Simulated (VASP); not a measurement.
# TaS2 in VASP: notebook, part 3 of 3

VASP 6.6.1.

### 5 Single point, PBE+D3(BJ)

INCAR reads:

```
  PREC = Accurate
  ENCUT = 520
  EDIFF = 1E-6
  ISMEAR = -1
  SIGMA = 0.05
  LREAL = Auto
  LASPH = True
  NELM = 100
  ALGO = Normal
  ISIF = 2
  LWAVE = False
  LCHARG = False
  GGA = PE
  IVDW = 12
  NBANDS = 110
```

KPOINTS reads:

```
regular mesh
0
Gamma
  1 1 1
```

POSCAR reads:

```
TaS2
1.0
    6.6789100000      0.0000000000      0.0000000000
    0.0000000000     23.4846010000      0.0000000000
    0.0000000000      0.0000000000     16.3086950000
Ta S
8 16
Direct
    0.9383716804      0.7500020971      0.0613169846
    0.8128571878      0.2500021184      0.1935286668
    0.4383649428      0.7500020971      0.0613169846
    0.3128654227      0.2500021184      0.1935286668
    0.1884289502      0.7499978390      0.2341573008
    0.0647261305      0.2500021184      0.3674849520
    0.6884356879      0.7499978390      0.2341511691
    0.5626816352      0.2500021184      0.3674849520
    0.8116144700      0.3159474585      0.0912887267
    0.8116144700      0.1840525202      0.0912887267
    0.9388508005      0.6832902973      0.1569898756
    0.9388508005      0.8167096388      0.1569898756
    0.3116077324      0.3159474585      0.0912887267
    0.3116077324      0.1840525202      0.0912887267
    0.4388440629      0.6832902973      0.1569898756
    0.4388440629      0.8167096388      0.1569898756
    0.0630492101      0.3181829659      0.2700706586
    0.0630492101      0.1818170128      0.2700706586
    0.1892374654      0.6798710355      0.3319578912
    0.1892224929      0.8201289006      0.3319517595
    0.5629062227      0.3181829659      0.2700706586
    0.5629062227      0.1818170128      0.2700706586
    0.6892442030      0.6798710355      0.3319517595
    0.6892442030      0.8201289006      0.3319517595
```

Potentials or basis: VASP PAW PBE potentials, release 64 (Ta_pv, S).

The run is started by

```console
$ cat potpaw_PBE.64/Ta_pv/POTCAR potpaw_PBE.64/S/POTCAR > POTCAR
$ mpirun -np 1 vasp_gam > vasp.out
```

OUTCAR:

```text
PREC = Accurate
   ENCUT = 520
   EDIFF = 1E-6
   ISMEAR = -1
   LREAL = Auto
   LASPH = True
   NELM = 100
   ISIF = 2
   GGA = PE
   IVDW = 12
 IVDW          = 12

 ion  position               nearest neighbor table
   1  0.938  0.750  0.061-  12 2.21  11 2.21   7 3.28   5 3.28   3 3.34   3 3.34
   2  0.813  0.250  0.194-   9 2.28  10 2.28  21 2.63  22 2.63  17 2.63  18 2.63   8 3.29   6 3.30
[... 356 lines left out ...]
  -------------------------------------------------------------------------------------
  Total     -35.46826     4.71024    -0.15471    -0.00020    -0.00024    -0.16158
  in kB     -22.21480     2.95016    -0.09690    -0.00013    -0.00015    -0.10120
  external pressure =       -6.45 kB  Pullay stress =        0.00 kB

 VOLUME and BASIS-vectors are now :
 -----------------------------------------------------------------------------
  energy-cutoff  :      520.00
  volume of cell :     2558.04
      direct lattice vectors                 reciprocal lattice vectors
     6.678910000  0.000000000  0.000000000     0.149725030  0.000000000  0.000000000
     0.000000000 23.484601000  0.000000000     0.000000000  0.042581094  0.000000000
     0.000000000  0.000000000 16.308695000     0.000000000  0.000000000  0.061316985

 POSITION                                       TOTAL-FORCE (eV/Angst)
 -----------------------------------------------------------------------------------
      6.26730     17.61350      1.00000         0.004712     -0.000772     -1.140573
      5.42900      5.87120      3.15620        -0.012813     -0.000605      0.040278
      2.92780     17.61350      1.00000         0.004491     -0.000777     -1.140446
      2.08960      5.87120      3.15620        -0.013342     -0.000607      0.039817
      1.25850     17.61340      3.81880         0.045191     -0.000072      0.477713
      0.43230      5.87120      5.99320         0.009678     -0.000901      0.092796
[... 16 lines left out ...]
      4.60340     15.96650      5.41370        -0.007783      0.078331     -0.265976
      4.60340     19.26040      5.41370        -0.007785     -0.078598     -0.266308
 -----------------------------------------------------------------------------------
    total drift:                               -0.000756     -0.000186      0.001035

  FREE ENERGIE OF THE ION-ELECTRON SYSTEM (eV)
  ---------------------------------------------------
  free  energy   TOTEN  =      -163.0613188803 eV

  energy  without entropy=     -163.0129049436  energy(sigma->0) =     -163.03711191
```

OSZICAR:

```text
N       E                     dE             d eps       ncg     rms          rms(c)
DAV:   1     0.161253781528E+04    0.16125E+04   -0.81653E+04   276   0.129E+03
DAV:   2     0.808862843983E+02   -0.15317E+04   -0.14866E+04   304   0.259E+02
DAV:   3    -0.171362837331E+03   -0.25225E+03   -0.24856E+03   256   0.970E+01
[... 29 lines left out ...]
DAV:  33    -0.158883774373E+03   -0.13963E-04   -0.34759E-07   144   0.960E-04    0.652E-04
DAV:  34    -0.158883780067E+03   -0.56947E-05   -0.28257E-07   168   0.678E-04    0.570E-04
DAV:  35    -0.158883781771E+03   -0.17037E-05    0.42250E-08   152   0.444E-04    0.240E-04
DAV:  36    -0.158883782985E+03   -0.12144E-05    0.43381E-08   160   0.345E-04    0.123E-04
DAV:  37    -0.158883783397E+03   -0.41141E-06    0.90477E-08   144   0.240E-04
   1 F= -.16306132E+03 E0= -.16303711E+03  d E =-.484139E-01
```

stdout:

```text
POSCAR found type information on POSCAR TaS
 POSCAR found :  2 types and      24 ions
 scaLAPACK will be used
 LDA part: xc-table for (Slater+PW92), standard interpolation
 POSCAR, INCAR and KPOINTS ok, starting setup
 FFT: planning ... GRIDC
 FFT: planning ... GRID_SOFT
 FFT: planning ... GRID
 WAVECAR not read
 entering main loop
```

It took 16 min on 1 thread of AMD EPYC 7R32 (Zen 2), shared host; peak memory 1.6 GiB.

What came out:

```yaml
Free_energy: -163.0613 eV
Largest_force: 1.141 eV/Å
Dispersion_energy_per_atom: -0.174 eV
```

Forces on the atoms (eV/Å):
```
Ta   0.005 -0.001 -1.141
Ta  -0.013 -0.001  0.040
Ta   0.004 -0.001 -1.140
Ta  -0.013 -0.001  0.040
Ta   0.045  0.000  0.478
Ta   0.010 -0.001  0.093
Ta   0.045  0.000  0.479
Ta  -0.044 -0.001  0.093
S    0.011  0.374  0.135
S    0.011 -0.374  0.136
S   -0.017 -0.710  0.600
S   -0.017  0.710  0.601
S    0.011  0.374  0.128
S    0.011 -0.373  0.129
S   -0.017 -0.709  0.600
S   -0.017  0.710  0.601
S    0.005 -0.164 -0.202
S    0.005  0.166 -0.201
S   -0.008  0.078 -0.266
S   -0.008 -0.078 -0.265
S    0.004 -0.164 -0.202
S    0.004  0.165 -0.202
S   -0.008  0.078 -0.266
S   -0.008 -0.079 -0.266
```

Caveat: the k points lie up to 0.94 Å⁻¹ apart, too coarse for converged energies, forces and pressures.

### 6 The runs side by side

```tsv
cell	largest force (eV/Å)
as given, atomic positions A	0.43
as given, atomic positions B	0.44
as given, atomic positions C	0.44
as given, atomic positions D	1.14
```

Alike in all rows: task single point; level PBE+D3(BJ); potentials or basis VASP PAW PBE potentials, release 64 (Ta_pv, S); no spin polarisation; k mesh 1 × 1 × 1; cutoff (eV) 520; smearing fermi-dirac 0.05 eV.

Caveats: all runs use coarse meshes.

Absolute energies hang on the potentials; compare differences alone.
